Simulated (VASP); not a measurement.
Write the native input for VASP 6.6.1 that does the following.

```
Task                   : single point
Functional             : r2SCAN
Potentials or basis    : VASP PAW PBE potentials, release 64 (Mg, H)
Cutoff                 : 660 eV
k mesh                 : 16 × 16 × 16
Occupations            : gaussian, width 0.1 eV
Spin                   : no spin polarisation
Dipole correction      : no
Further INCAR settings : ALGO = Normal; EDIFF = 1e-06; NBANDS = 9
```

MgH2:

```
Mg H
1.0
     0.00000    2.30735    2.30735
     2.30735    0.00000    2.30735
     2.30735    2.30735    0.00000
Mg H
1 2
Cartesian
  0.0000 0.0000 0.0000
  3.4610 3.4610 3.4610
  1.1537 1.1537 1.1537
```

This cell differs from its parent crystal: strained.

The input as run:

POSCAR

```
MgH2
1.0
    0.0000000000      2.3073493272      2.3073493272
    2.3073493272      0.0000000000      2.3073493272
    2.3073493272      2.3073493272      0.0000000000
Mg H
1 2
Direct
    0.0000000000      0.0000000000      0.0000000000
    0.7500000000      0.7500000000      0.7500000000
    0.2500000000      0.2500000000      0.2500000000
```

INCAR.step1

```
SYSTEM = MgH2
ALGO = Normal
EDIFF = 1E-5
ENCUT = 660
GGA = PE
GGA_COMPAT = .False.
ISMEAR = 0
LASPH = .True.
LCHARG = .False.
LREAL = .False.
LWAVE = .True.
NBANDS = 9
NELM = 120
PREC = Accurate
SIGMA = 0.1
```

INCAR.step2

```
SYSTEM = MgH2
ALGO = Normal
EDIFF = 1E-6
ENCUT = 660
GGA_COMPAT = .False.
ISIF = 2
ISMEAR = 0
ISTART = 1
LASPH = .True.
LCHARG = .False.
LMIXTAU = .True.
LREAL = .False.
LWAVE = .False.
METAGGA = R2SCAN
NBANDS = 9
NELM = 120
PREC = Accurate
SIGMA = 0.1
```

KPOINTS

```
k-points
0
Gamma
  16 16 16
  0 0 0
```

Potentials or basis: VASP PAW PBE potentials, release 64 (Mg, H).

Launch:

```bash
$ cat potpaw_PBE.64/Mg/POTCAR potpaw_PBE.64/H/POTCAR > POTCAR
$ cp INCAR.step1 INCAR
$ mpirun -np 1 vasp_std > vasp.out
$ cp INCAR.step2 INCAR
$ mpirun -np 1 vasp_std > vasp.out
```

Results of the run:

| Property | Result |
| --- | --- |
| Pressure | 4.6 GPa |
| Band gap on the k mesh | zero (bands 2 and 3 overlap by 1.13 eV) |

Caveat: the cell differs from its parent crystal (strained); the cell stands under pressure; the PAW data sets were made with another functional, which shifts forces and pressure a little.

It took 2.9 min on 1 thread of Intel Xeon 8481C, on a shared host, peak memory 0.2 GiB.
